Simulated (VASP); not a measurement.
# Mn (P6/mmm) in VASP: notebook, part 2 of 2

VASP 6.6.1. Earlier steps stand in the parts before.

### 4 Single point, revPBE (volume scaled by 1.12)

INCAR reads:

```
PREC = Accurate
ENCUT = 520
EDIFF = 1E-6
ISMEAR = -1
SIGMA = 0.1
LREAL = False
LASPH = True
NELM = 80
ALGO = Normal
ISIF = 2
LWAVE = False
LCHARG = False
GGA = RE
NBANDS = 26
```

KPOINTS reads:

```
Automatic mesh
0
Gamma
  10 10 14
```

POSCAR reads:

```
Mn
1.0
    4.0772173249      0.0000000000      0.0000000000
   -2.0386086624      3.5309737801      0.0000000000
    0.0000000000      0.0000000000      2.5561317455
Mn
3
Direct
    0.0000000000      0.0000000000      0.0000000000
    0.3333333333      0.6666666667      0.5000000000
    0.6666666667      0.3333333333      0.5000000000
```

Potentials or basis: VASP PAW PBE potentials, release 64 (Mn_pv).

Command:

```
cat potpaw_PBE.64/Mn_pv/POTCAR > POTCAR
mpirun -np 1 vasp_std > vasp.out
```

OUTCAR:

```text
PREC = Accurate
   ENCUT = 520
   EDIFF = 1E-6
   ISMEAR = -1
   LREAL = False
   LASPH = True
   NELM = 80
   ISIF = 2
   GGA = RE

 ion  position               nearest neighbor table
   1  0.000  0.000  0.000-   2 2.68   3 2.68   2 2.68   3 2.68   2 2.68   2 2.68   3 2.68   3 2.68
                             3 2.68   3 2.68   2 2.68   2 2.68
   2  0.333  0.667  0.500-   3 2.35   3 2.35   3 2.35   1 2.68   1 2.68   1 2.68   1 2.68   1 2.68
                             1 2.68
   3  0.667  0.333  0.500-   2 2.35   2 2.35   2 2.35   1 2.68   1 2.68   1 2.68   1 2.68   1 2.68
                             1 2.68

  LATTYP: Found a hexagonal cell.
 ALAT       =     4.0772173249
 C/A-ratio  =     0.6269304631

  Lattice vectors:

 A1 = (   4.0772173249,   0.0000000000,   0.0000000000)
 A2 = (  -2.0386086624,   3.5309737801,   0.0000000000)
 A3 = (   0.0000000000,   0.0000000000,   2.5561317455)

Analysis of symmetry for initial positions (statically):
=====================================================================
 Subroutine PRICEL returns:
 Original cell was already a primitive cell.

 Routine SETGRP: Setting up the symmetry group for a
 hexagonal supercell.

 Subroutine GETGRP returns: Found 24 space group operations
 (whereof 24 operations were pure point group operations)
 out of a pool of 24 trial point group operations.

The static configuration has the point symmetry D_6h.

Analysis of symmetry for dynamics (positions and initial velocities):
=====================================================================
 Subroutine PRICEL returns:
 Original cell was already a primitive cell.

 Routine SETGRP: Setting up the symmetry group for a
 hexagonal supercell.

 Subroutine GETGRP returns: Found 24 space group operations
 (whereof 24 operations were pure point group operations)
 out of a pool of 24 trial point group operations.

The dynamic configuration has the point symmetry D_6h.

 Subroutine INISYM returns: Found 24 space group operations
 (whereof 24 operations are pure point group operations),
 and found     1 'primitive' translations
[... 114 lines left out ...]
   IALGO  =     38    algorithm
   IMIX   =      4    mixing-type and parameters
     AMIX     =   0.40;   BMIX     =  1.00
     AMIX_MAG =   1.60;   BMIX_MAG =  1.00
  volume/ion in A,a.u.               =      12.27        82.78
  Fermi-wavevector in a.u.,A,eV,Ry     =   1.669101  3.154143 37.904426  2.785897
  Thomas-Fermi vector in A             =   2.754832
   LORBIT       =      0    0 simple, 1 ext, 2 COOP (PROOUT), +10 PAW based schemes
   GGA     = RE    functional components
   LHFCALC =     F    Hartree Fock is set to
   AEXX    =    0.0000 exact exchange contribution
   IVDW    =     0    specifies the selected vdW correction
   LEPSILON=     F    determine dielectric tensor
   LRPA    =     F    only Hartree local field effects (RPA)
 non-spin polarized calculation
  energy-cutoff  :      520.00
  volume of cell :       36.80
 maximum number of plane-waves:      1014
   NGX = 15   NGY = 15   NGZ =  9

 number of electron      39.0000061 magnetization

 Free energy of the ion-electron system (eV)
  ---------------------------------------------------
  ext. energy  EPLUGINS =         0.00000000
  ---------------------------------------------------
  free energy    TOTEN  =       -25.15640920 eV

  energy without entropy =      -25.01646855  energy(sigma->0) =      -25.08643888

 E-fermi :   8.7693     XC(G=0): -13.1338

 val. band max:        8.7604359851   @ k =   0.0000   0.0000   0.1429
 cond. band min:       8.7840257106   @ k =   0.4000   0.2000   0.0000
 fundamental gap:      0.0235897256
 Fermi energy:         8.7692504980

 k-point     1 :       0.0000    0.0000    0.0000
  band No.  band energies     occupation
      1     -39.3773      2.00000
      2     -39.3773      2.00000
      3     -39.1480      2.00000
      4     -39.1480      2.00000
      5     -39.1031      2.00000
      6     -38.9870      2.00000
[... 685 lines left out ...]
     25      10.2906      0.00000
     26      10.4918      0.00000

 [... further k-points ...]

------------------------ aborting loop because EDIFF is reached ----------------------------------------

  FORCE on cell =-STRESS in cart. coord.  units (eV):
  Direction    XX          YY          ZZ          XY          YZ          ZX
  --------------------------------------------------------------------------------------
  -------------------------------------------------------------------------------------
  Total       -5.3712529     -5.3712529     -5.0161371     -0.0000000      0.0000000      0.0000000
  in kB     -233.8538904   -233.8538904   -218.3928394     -0.0000000      0.0000000      0.0000000
  external PRESSURE =    -228.7002067 kB  Pullay stress =       0.0000000 kB

 VOLUME and BASIS-vectors are now :
 -----------------------------------------------------------------------------
  energy-cutoff  :      520.00
  volume of cell :       36.80
      direct lattice vectors                 reciprocal lattice vectors
     4.077217325  0.000000000  0.000000000     0.245265317  0.141603997  0.000000000
    -2.038608662  3.530973780  0.000000000     0.000000000  0.283207994  0.000000000
     0.000000000  0.000000000  2.556131746     0.000000000  0.000000000  0.391216142

 POSITION                                       TOTAL-FORCE (eV/Angst)
 -----------------------------------------------------------------------------------
      0.00000      0.00000      0.00000        -0.000000      0.000000      0.000000
     -0.00000      2.35398      1.27807         0.000000      0.000000      0.000000
      2.03861      1.17699      1.27807        -0.000000      0.000000     -0.000000
 -----------------------------------------------------------------------------------
    total drift:                               -0.000000      0.000000      0.000000

  FREE ENERGIE OF THE ION-ELECTRON SYSTEM (eV)
  ---------------------------------------------------
  free  energy   TOTEN  =       -25.1564092030 eV

  energy  without entropy=      -25.0164685525  energy(sigma->0) =      -25.08643888
```

OSZICAR:

```text
N       E                     dE             d eps       ncg     rms          rms(c)
DAV:   1     0.432996595478E+03    0.43300E+03   -0.22945E+04  6112   0.201E+03
DAV:   2    -0.645963289207E+01   -0.43946E+03   -0.42968E+03  5872   0.547E+02
DAV:   3    -0.296378598190E+02   -0.23178E+02   -0.22249E+02  6306   0.141E+02
DAV:   4    -0.302070146431E+02   -0.56915E+00   -0.56400E+00  6476   0.222E+01
DAV:   5    -0.302174540066E+02   -0.10439E-01   -0.10436E-01  6294   0.320E+00    0.199E+01
DAV:   6    -0.265063960395E+02    0.37111E+01   -0.49761E+01  6168   0.665E+01    0.171E+01
DAV:   7    -0.363193407102E+02   -0.98129E+01   -0.78097E+01  7540   0.712E+01    0.446E+01
DAV:   8    -0.252283393004E+02    0.11091E+02   -0.51369E+01  7110   0.339E+01    0.393E+00
DAV:   9    -0.251888156748E+02    0.39524E-01   -0.58490E-01  6134   0.592E+00    0.197E+00
DAV:  10    -0.251606033284E+02    0.28212E-01   -0.24487E-01  6412   0.409E+00    0.873E-01
DAV:  11    -0.251568466676E+02    0.37567E-02   -0.14071E-02  6072   0.125E+00    0.299E-01
DAV:  12    -0.251564671928E+02    0.37947E-03   -0.18056E-03  6448   0.404E-01    0.132E-01
DAV:  13    -0.251564340353E+02    0.33157E-04   -0.10904E-04  6360   0.113E-01    0.524E-02
DAV:  14    -0.251564118669E+02    0.22168E-04   -0.68802E-05  6196   0.814E-02    0.143E-02
DAV:  15    -0.251564103116E+02    0.15553E-05   -0.38046E-06  4940   0.200E-02    0.677E-03
DAV:  16    -0.251564091707E+02    0.11409E-05   -0.68756E-07  2982   0.835E-03    0.825E-04
DAV:  17    -0.251564092030E+02   -0.32283E-07   -0.12199E-07  2956   0.307E-03
   1 F= -.25156409E+02 E0= -.25086439E+02  d E =-.139941E+00
```

stdout:

```text
POSCAR found type information on POSCAR Mn
 POSCAR found :  1 types and       3 ions
 scaLAPACK will be used
 -----------------------------------------------------------------------------
|                                                                             |
|                                                                             |
|     You enforced a specific xc type in the INCAR file but a different       |
|     I HOPE YOU KNOW WHAT YOU ARE DOING!                                     |
|                                                                             |
 -----------------------------------------------------------------------------

 LDA part: xc-table for (Slater+PW92), standard interpolation
 POSCAR, INCAR and KPOINTS ok, starting setup
 FFT: planning ... GRIDC
 FFT: planning ... GRID_SOFT
 FFT: planning ... GRID
 WAVECAR not read
 entering main loop
```

Wall time 46 s (1 thread of Intel Xeon 6975P-C (Granite Rapids), shared host); peak memory 0.2 GiB.

What came out:

```
Free energy : -25.1564 eV
Pressure    : -22.9 GPa
```

Stress tensor (GPa, compression positive):
```
-23.39   0.00   0.00
  0.00 -23.39   0.00
  0.00   0.00 -21.84
```

Caveat: the cell differs from its parent crystal (volume scaled by 1.12); the PAW data sets were made with another functional, which shifts forces and pressure a little; the run has no spin polarisation. Spin polarisation is off, so any magnetic state and its effect on volume and gap are missing.

### 5 Single point, revPBE

This run uses another cell than the first one, of 10.95 Å³/atom, 0.962 times its volume.

INCAR reads:

```
PREC     = Accurate       # precision mode
ENCUT    = 520            # plane-wave cutoff, eV
EDIFF    = 1E-6           # SCF threshold, eV
ISMEAR   = -1             # smearing method
SIGMA    = 0.1            # smearing width, eV
LREAL    = False          # projectors in reciprocal space
LASPH    = True           # aspherical terms in the spheres
NELM     = 100            # most SCF steps
ALGO     = Normal         # electronic algorithm
ISIF     = 2              # what is computed and relaxed
LWAVE    = False          # write WAVECAR
LCHARG   = True           # write CHGCAR
GGA      = RE             # functional
LELF     = True           # ELF
LVHAR    = True         
NBANDS   = 26             # bands
```

KPOINTS reads:

```
Automatic mesh
0
Gamma
  12 12 17
```

POSCAR reads:

```
Mn
1.0
    3.9260683256      0.0000000000      0.0000000000
   -1.9630341628      3.4000749070      0.0000000000
    0.0000000000      0.0000000000      2.4613718334
Mn
3
Direct
    0.0000000000      0.0000000000      0.0000000000
    0.3333333333      0.6666666667      0.5000000000
    0.6666666667      0.3333333333      0.5000000000
```

Command:

```
cat potpaw_PBE.64/Mn_pv/POTCAR > POTCAR
mpirun -np 1 vasp_std > vasp.out
```

Run time: 65 s. Hardware: 1 thread of Intel Xeon 6975P-C (Granite Rapids), shared host; peak memory 0.22 GiB.

The run converged. Its results:

* Free energy: -25.4642 eV
* Pressure: 0.1 GPa

Levels at points of the mesh, in eV from the Fermi level:
```
           k point  band 16  band 17  band 18  band 19  band 20  band 21  band 22  band 23  band 24  band 25
(0.00, 0.00, 0.00)    -1.68    -1.10    -0.53    -0.53    -0.08    -0.08     0.01     0.01     1.89     1.89
(0.50, 0.00, 0.00)    -1.48    -1.12    -0.92     0.07     0.14     1.15     1.19     1.36     1.39     1.40
```

Caveat: the PAW data sets were made with another functional, which shifts forces and pressure a little; the run has no spin polarisation. Spin polarisation is off, so any magnetic state and its effect on volume and gap are missing.

### 6 Overview

```csv
cell,k mesh,gap on the mesh (eV),pressure (GPa)
"a = 3.978, b = 3.978, c = 2.494 Å, angles 90.0, 90.0, 120.0°, 3 atoms",10 × 10 × 14,none,-9.3
"a = 4.028, b = 4.028, c = 2.525 Å, angles 90.0, 90.0, 120.0°, 3 atoms",10 × 10 × 14,none,-16.8
"a = 4.077, b = 4.077, c = 2.556 Å, angles 90.0, 90.0, 120.0°, 3 atoms",10 × 10 × 14,none,-22.9
"a = 3.926, b = 3.926, c = 2.461 Å, angles 90.0, 90.0, 120.0°, 3 atoms",12 × 12 × 17,none,0.1
```

Alike in all rows: task single point; level revPBE; potentials or basis VASP PAW PBE potentials, release 64 (Mn_pv); no spin polarisation; cutoff (eV) 520; smearing fermi-dirac 0.1 eV.

Caveats: the PAW data sets were made with another functional, which shifts forces and pressure a little; the run has no spin polarisation.

Absolute energies hang on the potentials; compare differences alone.
